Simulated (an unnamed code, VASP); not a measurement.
**GaN in VASP and in the unnamed code**

```
Ga N
1.0
     3.21370    0.00000    0.00000
    -1.60685    2.78315    0.00000
     0.00000    0.00000   21.12000
Ga N
1 1
Direct
  0.33333 0.66667 0.64036
  0.00000 0.00000 0.64232
```

Alike in both runs: task single point; functional LDA; k mesh 12 × 12 × 1; occupations gaussian, width 0.04 eV; no spin polarisation.

|  | VASP | unnamed code |
| --- | --- | --- |
| version | VASP 6.6.1 | unnamed code |
| potentials or method | VASP PAW LDA potentials, release 64 (Ga_d, N), cutoff 520 eV | scalar-relativistic, plane waves, PAW |
| valence electrons in the cell | 18 | 18 |

```csv
,VASP,unnamed code,unnamed code less VASP
gap on the k mesh at the Fermi level (eV),2.13,2.12,-0.008
least direct gap on the mesh (eV),2.48,2.48,-0.006
rms of the force components (eV/Å),0.106,0.107,+0.0017
```

LDA's correlation is that of Perdew and Zunger in VASP and of Perdew and Wang (1992) in the unnamed code. Atom by atom the forces differ by 0.002 eV/Å (rms over components). The unnamed code's warnings: xc potential rough in thin density.

Cost of the runs:

|  | VASP | unnamed code |
| --- | --- | --- |
| wall time | not given | 4 s |
| run on | 1 core | 2 threads |
| processor | Intel Xeon 8259CL | Intel Xeon Platinum 8259CL (Skylake/Cascade Lake) |
| launch command | `mpirun -np 1 vasp_std > vasp.out` | `dft run input.yaml --threads 2 --pin off --max-ram 5120MiB --backend cpu --events-out ev --progress --plain --runs-dir out` |

Each run was timed once on a host shared with other jobs, which can slow it. A time includes anything else that the run computed. The unnamed code was a development build.
